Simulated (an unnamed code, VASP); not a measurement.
## Two plane-wave programs on AlH5

INCAR

```
ALGO = Normal
EDIFF = 1E-6
EDIFFG = -0.04
ENCUT = 600
GGA = PE
IBRION = 2
ISIF = 3
ISMEAR = 0
LASPH = T
LCHARG = F
LREAL = F
LWAVE = F
NELM = 60
NSW = 90
PREC = Accurate
SIGMA = 0.1
```

The input KPOINTS:

```
k-points
0
Gamma
  6 6 6
```

POSCAR

```
AlH5
1.0
    0.0000000000      3.0981072900      3.0981072900
    3.0981072900      0.0000000000      3.0981072900
    3.0981072900      3.0981072900      0.0000000000
Al H
1 5
Direct
    0.0000000000      0.0000000000      0.0000000000
    0.2500000000      0.2500000000      0.2500000000
    0.1295901500      0.6234699500      0.6234699500
    0.6234699500      0.6234699500      0.6234699500
    0.6234699500      0.6234699500      0.1295901500
    0.6234699500      0.1295901500      0.6234699500
```

Input for the unnamed code:

```yaml
crystal:
  lattice:
    - [0.0, 3.09810729, 3.09810729]
    - [3.09810729, 0.0, 3.09810729]
    - [3.09810729, 3.09810729, 0.0]
  atoms:
    - { symbol: Al, position: [0.0, 0.0, 0.0] }
    - { symbol: H, position: [0.25, 0.25, 0.25] }
    - { symbol: H, position: [0.12959015, 0.62346995, 0.62346995] }
    - { symbol: H, position: [0.62346995, 0.62346995, 0.62346995] }
    - { symbol: H, position: [0.62346995, 0.62346995, 0.12959015] }
    - { symbol: H, position: [0.62346995, 0.12959015, 0.62346995] }
basis:
  ecutwfc: 420
kpoints:
  mp_grid: { grid: [6, 6, 6] }
hamiltonian:
  xc: pbe
scf:
  occupations: { method: gaussian, width: 0.1 }
  lower_state_search: "off"
output:
  forces: true
  stress: true
  eigenvalues: true
relax:
  adjacent_minimum: "off"
  f_tol: 0.04
  max_steps: 70
  cell: { stress_tol: 0.4 }
```

Change from the starting cell: species swapped into the ZrNi5 type (F-43m, No. 216).

Alike in both runs: task relaxation of cell and atoms; functional PBE; k mesh 6 × 6 × 6; occupations gaussian, width 0.1 eV; no spin polarisation.

|  | VASP | unnamed code |
| --- | --- | --- |
| version | VASP 6.6.1 | unnamed code |
| potentials or method | VASP PAW PBE potentials, release 64 (Al, H), cutoff 600 eV | scalar-relativistic, plane waves, PAW |
| valence electrons in the cell | 8 | 8 |

|  | VASP | unnamed code | unnamed code less VASP |
| --- | --- | --- | --- |
| gap on the k mesh at the Fermi level, each at its own relaxed structure (eV) | none | none | - |
| relaxed volume (Å³/atom) | 5.03 | 5.02 | -0.009 |
| relaxed length of the cell vector where the two differ most in proportion (Å) | 3.495 | 3.493 | -0.0022 |

A gap of «none» marks a metal or a gap that the smearing closes.

Noted on VASP's run: the volume moved by over 15 %.

Cost of the runs:

- unnamed code: 12 s of wall time on 1 thread of an Intel Xeon at 2.7 GHz, started by `dft run input.yaml --threads 1 --pin off --max-ram 2560MiB --backend cpu --events-out ev --progress --plain --runs-dir out`.

Each run was timed once on a shared host, so it is rough. The unnamed code's time covers its whole relaxation, of 9 steps. The unnamed code was a development build.
